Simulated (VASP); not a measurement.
## As: single point with PBE+D3(BJ)

The system is As.

```xyz
2
Lattice="1.8590 1.0733 3.1761 -1.8590 1.0733 3.1761 0.0000 -2.1465 3.1761" Properties=species:S:1:pos:R:3 pbc="T T T"
As    0.0000    0.0000    7.2928
As    0.0000    0.0000    2.2356
```

| Item | Value |
| --- | --- |
| Program | VASP 6.6.1 |
| Task | single point |
| Functional | PBE |
| Dispersion | D3(BJ) |
| Potentials or basis | VASP PAW PBE potentials, release 64 (As_d) |
| Cutoff | 510 eV |
| k mesh | 15 × 15 × 15 |
| Occupations | gaussian, width 0.1 eV |
| Spin | no spin polarisation |
| Dipole correction | no |
| Further INCAR settings | ALGO = Normal; EDIFF = 1e-06; NBANDS = 22 |

```yaml
Pressure: 6.4 GPa
Largest_force: 0.015 eV/Å
Band_gap_on_the_k_mesh: zero (bands 15 and 16 overlap by 0.32 eV)
Dispersion_energy_per_atom: -0.477 eV
```

Forces on the atoms (eV/Å):
```
As   0.000  0.000 -0.015
As   0.000  0.000  0.015
```

Stress tensor (GPa, compression positive):
```
6.35 0.00 0.00
0.00 6.35 0.00
0.00 0.00 6.43
```

Levels at points of the mesh, in eV from the Fermi level:
```
           k point  band 11  band 12  band 13  band 14  band 15  band 16  band 17  band 18  band 19  band 20
(0.00, 0.00, 0.00)   -15.85    -4.93    -2.42    -2.27    -2.27     2.74     3.56     3.56     6.14     6.14
```

It took 6.4 min on 1 thread of Intel(R) Xeon(R) Platinum 8259CL CPU @ 2.50GHz (Skylake/Cascade Lake), with other jobs on the host, peak memory 0.33 GiB.

Caveat: the cell stands under pressure.
